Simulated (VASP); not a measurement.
# Mo (Im-3m) in VASP: single point with LDA

Aim: the single point of Mo with LDA.

Everything below comes from runs of VASP 6.6.1. Logs are shortened: lines on timing, memory, paths and dates and some standing lists are left out, and cuts for length are marked.

**1. The cell of the first run**

It takes space group Im-3m (No. 229, cubic). Conventional cell: a = 3.113 Å, b = 3.113 Å, c = 3.113 Å, α = 90.00°, β = 90.00°, γ = 90.00°. Mo (site symmetry m-3m) has 14 Mo at 2.70 to 3.11 Å within 3.6 Å.

**2. Single point, LDA**

The input, INCAR:

```
PREC = Accurate ; ENCUT = 500
EDIFF = 1E-6 ; ISMEAR = 0
SIGMA = 0.1 ; LREAL = False
LASPH = True ; NELM = 120
ALGO = Normal ; ISIF = 2
LWAVE = False ; LCHARG = False
GGA = CA ; NBANDS = 13
GGA_COMPAT = False
```

The input, KPOINTS:

```
regular mesh
0
Gamma
  8 8 8
```

The input, POSCAR:

```
Mo
1.0
   -1.5563769229      1.5563769229      1.5563769229
    1.5563769229     -1.5563769229      1.5563769229
    1.5563769229      1.5563769229     -1.5563769229
Mo
1
Direct
    0.0000000000      0.0000000000      0.0000000000
```

Potentials or basis: VASP PAW LDA potentials, release 64 (Mo_sv).

Started as:

```bash
cat potpaw_LDA.64/Mo_sv/POTCAR > POTCAR
mpirun -np 1 vasp_std > vasp.out
```

OUTCAR:

```text
PREC = Accurate
   ENCUT = 500
   EDIFF = 1E-6
   ISMEAR = 0
   LREAL = False
   LASPH = True
   NELM = 120
   ISIF = 2
   GGA = CA

 ion  position               nearest neighbor table
   1  0.000  0.000  0.000-

  LATTYP: Found a body centered cubic cell.
 ALAT       =     3.1127538458

  Lattice vectors:

 A1 = (  -1.5563769229,   1.5563769229,   1.5563769229)
 A2 = (   1.5563769229,  -1.5563769229,   1.5563769229)
 A3 = (   1.5563769229,   1.5563769229,  -1.5563769229)

Analysis of symmetry for initial positions (statically):
=====================================================================
 Subroutine PRICEL returns:
 Original cell was already a primitive cell.

 Routine SETGRP: Setting up the symmetry group for a
 body centered cubic supercell.

 Subroutine GETGRP returns: Found 48 space group operations
 (whereof 48 operations were pure point group operations)
 out of a pool of 48 trial point group operations.

The static configuration has the point symmetry O_h .

Analysis of symmetry for dynamics (positions and initial velocities):
=====================================================================
 Subroutine PRICEL returns:
 Original cell was already a primitive cell.

 Routine SETGRP: Setting up the symmetry group for a
 body centered cubic supercell.

 Subroutine GETGRP returns: Found 48 space group operations
 (whereof 48 operations were pure point group operations)
 out of a pool of 48 trial point group operations.

The dynamic configuration has the point symmetry O_h .

 Subroutine INISYM returns: Found 48 space group operations
 (whereof 48 operations are pure point group operations),
 and found     1 'primitive' translations

----------------------------------------------------------------------------------------

                                     Primitive cell

  volume of cell :      15.0801

  direct lattice vectors                    reciprocal lattice vectors
    -1.556376923  1.556376923  1.556376923     0.000000000  0.321258940  0.321258940
     1.556376923 -1.556376923  1.556376923     0.321258940  0.000000000  0.321258940
     1.556376923  1.556376923 -1.556376923     0.321258940  0.321258940  0.000000000

  length of vectors
     2.695723906  2.695723906  2.695723906     0.454328750  0.454328750  0.454328750

  position of ions in fractional coordinates (direct lattice)
     0.000000000  0.000000000  0.000000000

  ion indices of the primitive-cell ions
   primitive index   ion index
                 1           1

----------------------------------------------------------------------------------------

 KPOINTS: regular mesh

Automatic generation of k-mesh.
 Grid dimensions read from file:
 generate k-points for:    8    8    8

 Generating k-lattice:

  Cartesian coordinates                     Fractional coordinates (reciprocal lattice)
     0.000000000  0.040157367  0.040157367     0.125000000  0.000000000  0.000000000
     0.040157367  0.000000000  0.040157367     0.000000000  0.125000000  0.000000000
     0.040157367  0.040157367  0.000000000     0.000000000  0.000000000  0.125000000

  Length of vectors
     0.056791094  0.056791094  0.056791094

  Shift w.r.t. Gamma in fractional coordinates (k-lattice)
     0.000000000  0.000000000  0.000000000

 Subroutine IBZKPT returns following result:
 ===========================================

 Found     29 irreducible k-points:

 Following reciprocal coordinates:
            Coordinates               Weight
  0.000000  0.000000  0.000000      1.000000
  0.125000  0.000000  0.000000     12.000000
  0.250000  0.000000  0.000000     12.000000
  0.375000  0.000000  0.000000     12.000000
  0.500000  0.000000  0.000000      6.000000
  0.125000  0.125000  0.000000     24.000000
[... 16 lines left out ...]
 -0.250000  0.250000  0.250000      6.000000
 -0.375000  0.375000  0.250000     24.000000
 [... further k-points ...]
   k-points           NKPTS =     29   k-points in BZ     NKDIM =     29   number of bands    NBANDS=     13
   number of dos      NEDOS =    301   number of ions     NIONS =      1
   total plane-waves  NPLWV =   8000
   dimension x,y,z NGX =    20 NGY =   20 NGZ =   20
   dimension x,y,z NGXF=    40 NGYF=   40 NGZF=   40
   ions per type =               1
   NGX,Y,Z   is equivalent  to a cutoff of  12.33, 12.33, 12.33 a.u.
   NGXF,Y,Z  is equivalent  to a cutoff of  24.67, 24.67, 24.67 a.u.
 SYSTEM =  unknown system
   PREC   = accura    normal or accurate (medium, high low for compatibility)
   ISTART =      0    job   : 0-new  1-cont  2-samecut
   ICHARG =      2    charge: 1-file 2-atom 10-const
   ISPIN  =      1    spin polarized calculation?
   LNONCOLLINEAR =      F non collinear calculations
   LSORBIT =      F    spin-orbit coupling
   LASPH  =      T    aspherical Exc in radial PAW
   ENCUT  =  500.0 eV  36.75 Ry    6.06 a.u.   4.91  4.91  4.91*2*pi/ulx,y,z
   NELM   =    120;   NELMIN=  2; NELMDL= -5     # of ELM steps
   EDIFF  = 0.1E-05   stopping-criterion for ELM
   LREAL  =      F    real-space projection
   EDIFFG = 0.1E-04   stopping-criterion for IOM
   NSW    =      0    number of steps for IOM
   IBRION =     -1    ionic relax: 0-MD 1-quasi-New 2-CG
   NFREE  =      0    steps in history (QN), initial steepest desc. (CG)
   ISIF   =      2    stress and relaxation
   ISYM   =      2    0-nonsym 1-usesym 2-fastsym
   POTIM  = 0.5000    time-step for ionic-motion
   TEBEG  =    0.0;   TEEND  =   0.0 temperature during run
   PSTRESS=    0.0 pullay stress
   NELECT =      14.0000    total number of electrons
   NUPDOWN=      -1.0000    fix difference up-down
   EMIN   =  10.00;   EMAX   =-10.00  energy-range for DOS
   EFERMI =   0.00;   METHOD = LEGACY
   ISMEAR =     0;   SIGMA  =   0.10  broadening in eV -4-tet -1-fermi 0-gaus
   EFERMI_NEDOS =   21; number of points for ismear=-14 and -15
   IALGO  =     38    algorithm
   IMIX   =      4    mixing-type and parameters
     AMIX     =   0.40;   BMIX     =  1.00
     AMIX_MAG =   1.60;   BMIX_MAG =  1.00
  volume/ion in A,a.u.               =      15.08       101.77
  Fermi-wavevector in a.u.,A,eV,Ry     =   1.597041  3.017970 34.702202  2.550540
  Thomas-Fermi vector in A             =   2.694709
   LORBIT       =      0    0 simple, 1 ext, 2 COOP (PROOUT), +10 PAW based schemes
   GGA     = CA    functional components
   LHFCALC =     F    Hartree Fock is set to
   AEXX    =    0.0000 exact exchange contribution
   IVDW    =     0    specifies the selected vdW correction
   LEPSILON=     F    determine dielectric tensor
   LRPA    =     F    only Hartree local field effects (RPA)
 non-spin polarized calculation
 Gauss-broadening in eV      SIGMA  =   0.10
  energy-cutoff  :      500.00
  volume of cell :       15.08
 maximum number of plane-waves:       392
   NGX =  9   NGY =  9   NGZ =  9

 number of electron      13.9999996 magnetization

 Free energy of the ion-electron system (eV)
  ---------------------------------------------------
  ext. energy  EPLUGINS =         0.00000000
  ---------------------------------------------------
  free energy    TOTEN  =       -12.10709047 eV

  energy without entropy =      -12.10152521  energy(sigma->0) =      -12.10430784

 E-fermi :  12.9506     XC(G=0): -13.8050

 val. band max:       12.8849375090   @ k =   0.3750   0.1250   0.0000
 cond. band min:      13.0677139861   @ k =  -0.1250   0.1250   0.1250
 fundamental gap:      0.1827764772
 Fermi energy:        12.9506445363

 k-point     1 :       0.0000    0.0000    0.0000
  band No.  band energies     occupation
      1     -47.8858      2.00000
      2     -21.2373      2.00000
      3     -21.2373      2.00000
      4     -21.2373      2.00000
      5       5.7154      2.00000
      6      11.6116      2.00000
      7      11.6116      2.00000
      8      11.6116      2.00000
      9      14.7485      0.00000
     10      14.7485      0.00000
     11      27.9311      0.00000
     12      27.9311      0.00000
     13      27.9311      0.00000

 k-point     2 :       0.1250    0.0000    0.0000
  band No.  band energies     occupation
      1     -47.8409      2.00000
      2     -21.4862      2.00000
      3     -21.3138      2.00000
      4     -21.2395      2.00000
      5       6.4026      2.00000
      6      11.2262      2.00000
      7      11.5170      2.00000
      8      12.2874      2.00000
      9      14.2860      0.00000
     10      14.7664      0.00000
     11      28.3865      0.00000
     12      29.1197      0.00000
     13      29.2043      0.00000

 k-point     3 :       0.2500    0.0000    0.0000
  band No.  band energies     occupation
      1     -47.7311      2.00000
      2     -22.0628      2.00000
      3     -21.4945      2.00000
      4     -21.2448      2.00000
      5       7.7065      2.00000
      6      10.4163      2.00000
      7      11.4473      2.00000
      8      14.1642      0.00000
      9      14.2053      0.00000
     10      14.9178      0.00000
     11      28.0253      0.00000
     12      29.6738      0.00000
     13      32.2711      0.00000
[... 305 lines left out ...]
 k-point    23 :      -0.2500    0.2500    0.2500
  band No.  band energies     occupation
      1     -47.5989      2.00000
      2     -22.0944      2.00000
      3     -21.7745      2.00000
      4     -21.7745      2.00000
      5       9.2688      2.00000
      6      10.1785      2.00000
      7      12.4049      2.00000
      8      12.4049      2.00000
      9      13.9567      0.00000
     10      16.6580      0.00000
     11      28.4917      0.00000
     12      31.8790      0.00000
     13      32.2805      0.00000

 k-point    24 :      -0.3750    0.3750    0.2500
  band No.  band energies     occupation
      1     -47.5037      2.00000
      2     -22.4190      2.00000
      3     -21.9648      2.00000
      4     -21.8226      2.00000
      5       8.9089      2.00000
      6       9.5404      2.00000
      7      12.3943      2.00000
      8      13.2687      0.00001
      9      16.1013      0.00000
     10      18.3094      0.00000
     11      27.3319      0.00000
     12      29.4236      0.00000
     13      30.3951      0.00000

 [... further k-points ...]

------------------------ aborting loop because EDIFF is reached ----------------------------------------

  FORCE on cell =-STRESS in cart. coord.  units (eV):
  Direction    XX          YY          ZZ          XY          YZ          ZX
  --------------------------------------------------------------------------------------
  -------------------------------------------------------------------------------------
  Total        0.1101212      0.1101212      0.1101212      0.0000000      0.0000000     -0.0000000
  in kB       11.6997659     11.6997659     11.6997659      0.0000000      0.0000000     -0.0000000
  external PRESSURE =      11.6997659 kB  Pullay stress =       0.0000000 kB

 VOLUME and BASIS-vectors are now :
 -----------------------------------------------------------------------------
  energy-cutoff  :      500.00
  volume of cell :       15.08
      direct lattice vectors                 reciprocal lattice vectors
    -1.556376923  1.556376923  1.556376923     0.000000000  0.321258940  0.321258940
     1.556376923 -1.556376923  1.556376923     0.321258940  0.000000000  0.321258940
     1.556376923  1.556376923 -1.556376923     0.321258940  0.321258940  0.000000000

 POSITION                                       TOTAL-FORCE (eV/Angst)
 -----------------------------------------------------------------------------------
      0.00000      0.00000      0.00000        -0.000000      0.000000     -0.000000
 -----------------------------------------------------------------------------------
    total drift:                                0.000000      0.000000      0.000000

  FREE ENERGIE OF THE ION-ELECTRON SYSTEM (eV)
  ---------------------------------------------------
  free  energy   TOTEN  =       -12.1070904675 eV

  energy  without entropy=      -12.1015252090  energy(sigma->0) =      -12.10430784
```

Wall time 4.9 s (1 thread of Intel Xeon 8481C, shared host); peak memory 0.12 GiB.

What came out:

```yaml
Free_energy: -12.1071 eV
Pressure: 1.2 GPa
Band_gap_on_the_k_mesh: zero (bands 7 and 8 overlap by 5.67 eV)
```

The gap in the log of VASP goes by the Fermi energy; the results here count the filled bands.